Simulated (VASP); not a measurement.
# Y7SnTe12 (a cell with a defect): electric field gradients with PBE

System: Y7SnTe12 (a cell with a defect).

```
Sn Y Te
1.0
     0.00000    6.17341   13.10007
     4.37884    0.00000   13.10007
     4.37884    6.17341    0.00000
Sn Y Te
1 7 12
Cartesian
  2.1894 3.0867 8.7276
  2.1894 3.0867 4.3725
  4.3788 6.1734 24.0226
  4.3788 6.1734 2.1775
  6.5683 9.2601 26.1764
  6.5683 9.2601 13.1238
  4.3788 6.1734 6.5737
  4.3788 6.1734 19.6264
  4.3736 3.0867 6.5500
  0.0052 3.0867 6.5500
  6.5735 6.1734 13.1001
  2.1842 6.1734 13.1001
  4.4026 9.2699 10.9374
  4.3551 9.2699 15.2627
  4.4026 3.0769 15.2627
  4.3551 3.0769 10.9374
  2.1657 6.1636 8.7127
  6.5920 6.1636 17.4875
  2.1657 6.1832 17.4875
  6.5920 6.1832 8.7127
```

```
Program                : VASP 6.6.1
Task                   : electric field gradients
Functional             : PBE
Potentials or basis    : VASP PAW PBE potentials, release 64 (Sn_d, Y_sv, Te)
Cutoff                 : 520 eV
k mesh                 : 3 × 3 × 3
Occupations            : fermi-dirac, width 0.01 eV
Spin                   : no spin polarisation
Dipole correction      : no
Charge                 : 1
Further INCAR settings : LREAL = Auto; ALGO = Normal; EDIFF = 1e-08; NBANDS = 98; NELECT = 162.0
```

```yaml
Largest_force: 0.459 eV/Å
Largest_electric_field_gradient_by_atom: Sn -29.7; Y -18.2, -20.0, -17.8, +8.4, +15.8, +18.7, +17.9; Te +215.6, +41.2, +197.4, -28.5, +290.1, +24.3 (each value once) V/Å²
```

Forces on the atoms (eV/Å):
```
Sn   0.000  0.000 -0.459
Y    0.000  0.000 -0.151
Y    0.000  0.000  0.192
Y    0.000  0.000 -0.030
Y    0.000  0.000  0.052
Y    0.000  0.000  0.018
Y    0.000  0.000 -0.182
Y    0.000  0.000 -0.206
Te   0.021 -0.029  0.220
Te  -0.021  0.029  0.220
Te  -0.085 -0.017  0.000
Te   0.085  0.017  0.000
Te   0.013 -0.018 -0.021
Te   0.010 -0.074  0.065
Te  -0.010  0.074  0.065
Te  -0.013  0.018 -0.021
Te   0.057 -0.127  0.119
Te  -0.042  0.072  0.000
Te   0.042 -0.072  0.000
Te  -0.057  0.127  0.119
```

Levels at points of the mesh, in eV from the Fermi level:
```
           k point  band 79  band 80  band 81  band 82  band 83  band 84
(0.00, 0.00, 0.00)     0.09     0.14     0.15     0.17     1.07     1.96
```

Electric field gradients, principal values (V/Å²):
```tsv
atom	least	middle	greatest (by size)
1 Sn	2.508	27.226	-29.735
2 Y	9.021	9.210	-18.231
3 Y	7.758	12.264	-20.022
4 Y	6.606	11.214	-17.820
5 Y	-3.818	-4.568	8.386
6 Y	-6.468	-9.354	15.822
7 Y	-8.729	-9.956	18.685
8 Y	-7.844	-10.081	17.925
9 Te	-94.428	-121.157	215.585
10 Te	-94.428	-121.157	215.585
11 Te	-13.343	-27.862	41.204
12 Te	-13.343	-27.862	41.204
13 Te	-85.140	-112.299	197.439
14 Te	7.476	21.026	-28.502
15 Te	7.477	21.026	-28.502
16 Te	-85.140	-112.299	197.439
17 Te	-116.755	-173.300	290.055
18 Te	-2.455	-21.799	24.254
19 Te	-2.455	-21.799	24.253
20 Te	-116.755	-173.300	290.055
```

Wall time 70 min on 1 thread of Intel(R) Xeon(R) Platinum 8259CL CPU @ 2.50GHz (Skylake/Cascade Lake), with other jobs on the host, peak memory 1.4 GiB.

Caveat: the cell carries a net charge on a neutralising background, which shifts energy and pressure; the cell is charged against a uniform background, so pressure and absolute levels hang on convention; without QUAD_EFG the Cq values of the log hold for a quadrupole moment of 1 mb, not for the nuclei; spin-orbit coupling is left out, which moves the levels of the heavy elements.
